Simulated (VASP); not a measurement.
# Nb2PdSe4 (F-43m) in VASP: single point with PBE

Aim: the single point of Nb2PdSe4 with PBE.

Everything below comes from runs of VASP 6.6.1. Logs are shortened: lines on timing, memory, paths and dates and some standing lists are left out, and cuts for length are marked.

**1. The cell of the first run**

It takes space group F-43m (No. 216, cubic). The conventional cell has a = 9.491 Å, b = 9.491 Å, c = 9.491 Å, α = 90.00°, β = 90.00°, γ = 90.00°. Nb (site symmetry -43m) has 12 Se at 4.00 Å and 4 Nb at 4.11 Å and 4 Pd at 4.11 Å within 5.2 Å. Nb (site symmetry -43m) has 4 Se at 2.34 Å within 3.1 Å. Within 5.1 Å of Pd (site symmetry -43m) lie 12 Se at 3.90 Å and 10 Nb at 4.11 to 4.75 Å. Within 3.1 Å of Se (site symmetry 3m) lie 1 Nb at 2.34 Å and 3 Se at 2.89 Å.

The cell was generated, and may not be a known phase.

**2. Single point, PBE**

File INCAR:

```
SYSTEM = Nb2PdSe4
PREC = Accurate
ENCUT = 500
EDIFF = 1E-6
ISMEAR = 0
SIGMA = 0.15
LREAL = .False.
LASPH = .True.
NELM = 120
ALGO = Normal
ISIF = 2
LWAVE = .False.
LCHARG = .False.
GGA = PE
NBANDS = 39
GGA_COMPAT = .False.
```

File KPOINTS:

```
Automatic mesh
0
Gamma
  2 2 2
  0 0 0
```

File POSCAR:

```
Nb2PdSe4
1.0
    0.0000000000      4.7456183843      4.7456183843
    4.7456183843      0.0000000000      4.7456183843
    4.7456183843      4.7456183843      0.0000000000
Nb Pd Se
2 1 4
Direct
    0.0000000000      0.0000000000      0.0000000000
    0.2500000000      0.2500000000      0.2500000000
    0.7500000000      0.7500000000      0.7500000000
    0.3925301473      0.3925301473      0.3925301473
    0.3925301473      0.3925301473      0.8224095581
    0.3925301473      0.8224095581      0.3925301473
    0.8224095581      0.3925301473      0.3925301473
```

Potentials or basis: VASP PAW PBE potentials, release 64 (Nb_sv, Pd, Se).

The run is started by

```
$ cat potpaw_PBE.64/Nb_sv/POTCAR potpaw_PBE.64/Pd/POTCAR potpaw_PBE.64/Se/POTCAR > POTCAR
$ mpirun -np 1 vasp_std > vasp.out
```

OUTCAR:

```text
SYSTEM = Nb2PdSe4
   PREC = Accurate
   ENCUT = 500
   EDIFF = 1E-6
   ISMEAR = 0
   LREAL = .False.
   LASPH = .True.
   NELM = 120
   ISIF = 2
   GGA = PE

 ion  position               nearest neighbor table
   1  0.000  0.000  0.000-
   2  0.250  0.250  0.250-   4 2.34   5 2.34   6 2.34   7 2.34
   3  0.750  0.750  0.750-
   4  0.393  0.393  0.393-   2 2.34
   5  0.393  0.393  0.822-   2 2.34
   6  0.393  0.822  0.393-   2 2.34
   7  0.822  0.393  0.393-   2 2.34

  LATTYP: Found a face centered cubic cell.
 ALAT       =     9.4912367686

  Lattice vectors:

 A1 = (   0.0000000000,   4.7456183843,   4.7456183843)
 A2 = (   4.7456183843,   0.0000000000,   4.7456183843)
 A3 = (   4.7456183843,   4.7456183843,   0.0000000000)

Analysis of symmetry for initial positions (statically):
=====================================================================
 Subroutine PRICEL returns:
 Original cell was already a primitive cell.

 Routine SETGRP: Setting up the symmetry group for a
 face centered cubic supercell.

 Subroutine GETGRP returns: Found 24 space group operations
 (whereof 24 operations were pure point group operations)
 out of a pool of 48 trial point group operations.

The static configuration has the point symmetry T_d .

Analysis of symmetry for dynamics (positions and initial velocities):
=====================================================================
 Subroutine PRICEL returns:
 Original cell was already a primitive cell.

 Routine SETGRP: Setting up the symmetry group for a
 face centered cubic supercell.

 Subroutine GETGRP returns: Found 24 space group operations
 (whereof 24 operations were pure point group operations)
 out of a pool of 48 trial point group operations.

The dynamic configuration has the point symmetry T_d .

 Subroutine INISYM returns: Found 24 space group operations
 (whereof 24 operations are pure point group operations),
 and found     1 'primitive' translations

----------------------------------------------------------------------------------------

                                     Primitive cell

  volume of cell :     213.7511

  direct lattice vectors                    reciprocal lattice vectors
     0.000000000  4.745618384  4.745618384    -0.105360347  0.105360347  0.105360347
     4.745618384  0.000000000  4.745618384     0.105360347 -0.105360347  0.105360347
     4.745618384  4.745618384  0.000000000     0.105360347  0.105360347 -0.105360347

  length of vectors
     6.711317881  6.711317881  6.711317881     0.182489474  0.182489474  0.182489474

  position of ions in fractional coordinates (direct lattice)
     0.000000000  0.000000000  0.000000000
     0.250000000  0.250000000  0.250000000
     0.750000000  0.750000000  0.750000000
     0.392530147  0.392530147  0.392530147
     0.392530147  0.392530147  0.822409558
     0.392530147  0.822409558  0.392530147
     0.822409558  0.392530147  0.392530147

  ion indices of the primitive-cell ions
   primitive index   ion index
                 1           1
                 2           2
                 3           3
                 4           4
                 5           5
                 6           6
                 7           7

----------------------------------------------------------------------------------------

 KPOINTS: Automatic mesh

Automatic generation of k-mesh.
 Grid dimensions read from file:
 generate k-points for:    2    2    2

 Generating k-lattice:

  Cartesian coordinates                     Fractional coordinates (reciprocal lattice)
    -0.052680174  0.052680174  0.052680174     0.500000000  0.000000000  0.000000000
     0.052680174 -0.052680174  0.052680174     0.000000000  0.500000000  0.000000000
     0.052680174  0.052680174 -0.052680174     0.000000000  0.000000000  0.500000000

  Length of vectors
     0.091244737  0.091244737  0.091244737

  Shift w.r.t. Gamma in fractional coordinates (k-lattice)
     0.000000000  0.000000000  0.000000000

 Subroutine IBZKPT returns following result:
 ===========================================

 Found      3 irreducible k-points:

 Following reciprocal coordinates:
            Coordinates               Weight
  0.000000  0.000000  0.000000      1.000000
  0.500000  0.000000  0.000000      4.000000
  0.500000  0.500000  0.000000      3.000000
   k-points           NKPTS =      3   k-points in BZ     NKDIM =      3   number of bands    NBANDS=     39
   number of dos      NEDOS =    301   number of ions     NIONS =      7
   total plane-waves  NPLWV = 125000
   dimension x,y,z NGX =    50 NGY =   50 NGZ =   50
   dimension x,y,z NGXF=   100 NGYF=  100 NGZF=  100
   ions per type =               2   1   4
   NGX,Y,Z   is equivalent  to a cutoff of  12.39, 12.39, 12.39 a.u.
   NGXF,Y,Z  is equivalent  to a cutoff of  24.77, 24.77, 24.77 a.u.
 SYSTEM =  Nb2PdSe4
   PREC   = accura    normal or accurate (medium, high low for compatibility)
   ISTART =      0    job   : 0-new  1-cont  2-samecut
   ICHARG =      2    charge: 1-file 2-atom 10-const
   ISPIN  =      1    spin polarized calculation?
   LNONCOLLINEAR =      F non collinear calculations
   LSORBIT =      F    spin-orbit coupling
   LASPH  =      T    aspherical Exc in radial PAW
   ENCUT  =  500.0 eV  36.75 Ry    6.06 a.u.  12.24 12.24 12.24*2*pi/ulx,y,z
   NELM   =    120;   NELMIN=  2; NELMDL= -5     # of ELM steps
   EDIFF  = 0.1E-05   stopping-criterion for ELM
   LREAL  =      F    real-space projection
   EDIFFG = 0.1E-04   stopping-criterion for IOM
   NSW    =      0    number of steps for IOM
   IBRION =     -1    ionic relax: 0-MD 1-quasi-New 2-CG
   NFREE  =      0    steps in history (QN), initial steepest desc. (CG)
   ISIF   =      2    stress and relaxation
   ISYM   =      2    0-nonsym 1-usesym 2-fastsym
   POTIM  = 0.5000    time-step for ionic-motion
   TEBEG  =    0.0;   TEEND  =   0.0 temperature during run
   PSTRESS=    0.0 pullay stress
   NELECT =      60.0000    total number of electrons
   NUPDOWN=      -1.0000    fix difference up-down
   EMIN   =  10.00;   EMAX   =-10.00  energy-range for DOS
   EFERMI =   0.00;   METHOD = LEGACY
   ISMEAR =     0;   SIGMA  =   0.15  broadening in eV -4-tet -1-fermi 0-gaus
   EFERMI_NEDOS =   21; number of points for ismear=-14 and -15
   IALGO  =     38    algorithm
   IMIX   =      4    mixing-type and parameters
     AMIX     =   0.40;   BMIX     =  1.00
     AMIX_MAG =   1.60;   BMIX_MAG =  1.00
  volume/ion in A,a.u.               =      30.54       206.07
  Fermi-wavevector in a.u.,A,eV,Ry     =   1.071904  2.025604 15.632789  1.148978
  Thomas-Fermi vector in A             =   2.207658
   LORBIT       =      0    0 simple, 1 ext, 2 COOP (PROOUT), +10 PAW based schemes
   GGA     = PE    functional components
   LHFCALC =     F    Hartree Fock is set to
   AEXX    =    0.0000 exact exchange contribution
   IVDW    =     0    specifies the selected vdW correction
   LEPSILON=     F    determine dielectric tensor
   LRPA    =     F    only Hartree local field effects (RPA)
 non-spin polarized calculation
 Gauss-broadening in eV      SIGMA  =   0.15
  energy-cutoff  :      500.00
  volume of cell :      213.75
 maximum number of plane-waves:      5521
 NGX is ok and might be reduce to    50

 number of electron      59.9999998 magnetization

 Free energy of the ion-electron system (eV)
  ---------------------------------------------------
  ext. energy  EPLUGINS =         0.00000000
  ---------------------------------------------------
  free energy    TOTEN  =       -31.17966945 eV

  energy without entropy =      -30.93686003  energy(sigma->0) =      -31.05826474

 E-fermi :   3.1909     XC(G=0):  -8.8597

 val. band max:        3.0895683112   @ k =   0.5000   0.5000   0.0000
 cond. band min:       3.2457301815   @ k =   0.0000   0.0000   0.0000
 fundamental gap:      0.1561618703
 Fermi energy:         3.1908880111

 k-point     1 :       0.0000    0.0000    0.0000
  band No.  band energies     occupation
      1     -52.9534      2.00000
      2     -51.7288      2.00000
      3     -28.9751      2.00000
      4     -28.9751      2.00000
      5     -28.9751      2.00000
      6     -27.9388      2.00000
[... 31 lines left out ...]
     38       5.8357      0.00000
     39       5.8682      0.00000

 k-point     2 :       0.5000    0.0000    0.0000
  band No.  band energies     occupation
      1     -52.9534      2.00000
      2     -51.7288      2.00000
      3     -28.9751      2.00000
      4     -28.9751      2.00000
      5     -28.9751      2.00000
      6     -27.9389      2.00000
[... 31 lines left out ...]
     38       5.3530      0.00000
     39       5.3530      0.00000

 k-point     3 :       0.5000    0.5000    0.0000
  band No.  band energies     occupation
      1     -52.9534      2.00000
      2     -51.7288      2.00000
      3     -28.9751      2.00000
      4     -28.9751      2.00000
      5     -28.9751      2.00000
      6     -27.9389      2.00000
[... 31 lines left out ...]
     38       5.6756      0.00000
     39       6.2294      0.00000

------------------------ aborting loop because EDIFF is reached ----------------------------------------

  FORCE on cell =-STRESS in cart. coord.  units (eV):
  Direction    XX          YY          ZZ          XY          YZ          ZX
  --------------------------------------------------------------------------------------
  -------------------------------------------------------------------------------------
  Total        0.7985429      0.7985429      0.7985429      0.0000000      0.0000000     -0.0000000
  in kB        5.9854997      5.9854997      5.9854997      0.0000000      0.0000000     -0.0000000
  external PRESSURE =       5.9854997 kB  Pullay stress =       0.0000000 kB

 VOLUME and BASIS-vectors are now :
 -----------------------------------------------------------------------------
  energy-cutoff  :      500.00
  volume of cell :      213.75
      direct lattice vectors                 reciprocal lattice vectors
     0.000000000  4.745618384  4.745618384    -0.105360347  0.105360347  0.105360347
     4.745618384  0.000000000  4.745618384     0.105360347 -0.105360347  0.105360347
     4.745618384  4.745618384  0.000000000     0.105360347  0.105360347 -0.105360347

 POSITION                                       TOTAL-FORCE (eV/Angst)
 -----------------------------------------------------------------------------------
      0.00000      0.00000      0.00000         0.000000      0.000000      0.000000
      2.37281      2.37281      2.37281         0.000000      0.000000      0.000000
      7.11843      7.11843      7.11843         0.000000      0.000000      0.000000
      3.72560      3.72560      3.72560         0.010839      0.010839      0.010839
      5.76564      5.76564      3.72560        -0.010839     -0.010839      0.010839
      5.76564      3.72560      5.76564        -0.010839      0.010839     -0.010839
      3.72560      5.76564      5.76564         0.010839     -0.010839     -0.010839
 -----------------------------------------------------------------------------------
    total drift:                                0.000000      0.000000      0.000000

  FREE ENERGIE OF THE ION-ELECTRON SYSTEM (eV)
  ---------------------------------------------------
  free  energy   TOTEN  =       -31.1796694533 eV

  energy  without entropy=      -30.9368600331  energy(sigma->0) =      -31.05826474
```

Run time: 75 s. Hardware: 1 thread of Intel Xeon (Emerald Rapids), shared host; peak memory 0.35 GiB.

What came out:

```
Free energy            : -31.1797 eV
Pressure               : 0.6 GPa
Largest force          : 0.019 eV/Å
Band gap on the k mesh : zero (bands 30 and 31 overlap by 0.18 eV)
```

Forces in eV/Å, atoms in the order of the input:
```
Nb   0.000  0.000  0.000
Nb   0.000  0.000  0.000
Pd   0.000  0.000  0.000
Se   0.011  0.011  0.011
Se  -0.011 -0.011  0.011
Se  -0.011  0.011 -0.011
Se   0.011 -0.011 -0.011
```

Caveat: the k points lie up to 0.57 Å⁻¹ apart.

The gap in the log of VASP goes by the Fermi energy; the results here count the filled bands.